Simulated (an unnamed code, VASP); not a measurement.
# C8N: VASP beside the unnamed code

```
C N
1.0
     4.92989    0.00000    0.00000
    -0.00815    4.41330    0.00000
     0.00000    0.00000   23.61503
C N
16 2
Cartesian
  1.8405 3.2682 4.0000
  4.3055 3.2682 4.0000
  0.6081 2.8095 4.5440
  3.0730 2.8095 4.5440
  0.6081 1.8938 5.6333
  3.0730 1.8938 5.6333
  1.8405 1.4350 6.1773
  4.3055 1.4350 6.1773
  1.8406 0.4972 7.2667
  4.3055 0.4972 7.2667
  0.6081 0.0322 7.7858
  3.0731 0.0322 7.7858
  0.6000 3.4470 8.8699
  3.0649 3.4470 8.8699
  1.8324 3.0129 9.3150
  4.2974 3.0129 9.3150
  3.6811 3.0129 12.5150
  3.6811 3.0129 13.6150
```

Alike in both runs: task single point; functional PBE; dispersion D3(BJ); k mesh 6 × 6 × 1; occupations gaussian, width 0.05 eV; no spin polarisation.

```csv
,VASP,unnamed code
version,VASP 6.6.1,unnamed code
potentials or method,"VASP PAW PBE potentials, release 64 (C, N)","scalar-relativistic, plane waves, PAW"
plane-wave cutoff (eV),520,420
valence electrons in the cell,74,74
```

```csv
,VASP,unnamed code,unnamed code less VASP
gap on the k mesh at the Fermi level (eV),none,none,-
rms of the force components (eV/Å),0.835,0.736,-0.0987
```

Atom by atom the forces differ by 0.346 eV/Å (rms over components). A gap of «none» marks a metal or a gap that the smearing closes.

Noted on VASP's run: the standard files for N, O and F lose accuracy on very short bonds.

Cost of the runs:

|  | VASP | unnamed code |
| --- | --- | --- |
| wall time | not given | 76 s |
| run on | 1 core | 1 thread |
| processor | AMD EPYC 9R45 (Zen 5) | Arm Neoverse V2 |
| launch command | `mpirun -np 1 vasp_std > vasp.out` | `dft run input.yaml --threads 1 --pin off --max-ram 3072MiB --backend cpu --events-out ev --progress --plain --runs-dir out` |

Each time is that of a single run on a host shared with other jobs, which can slow it. A run may also have computed things that aren't shown. The unnamed code was a development build. These times show the scale of the cost.
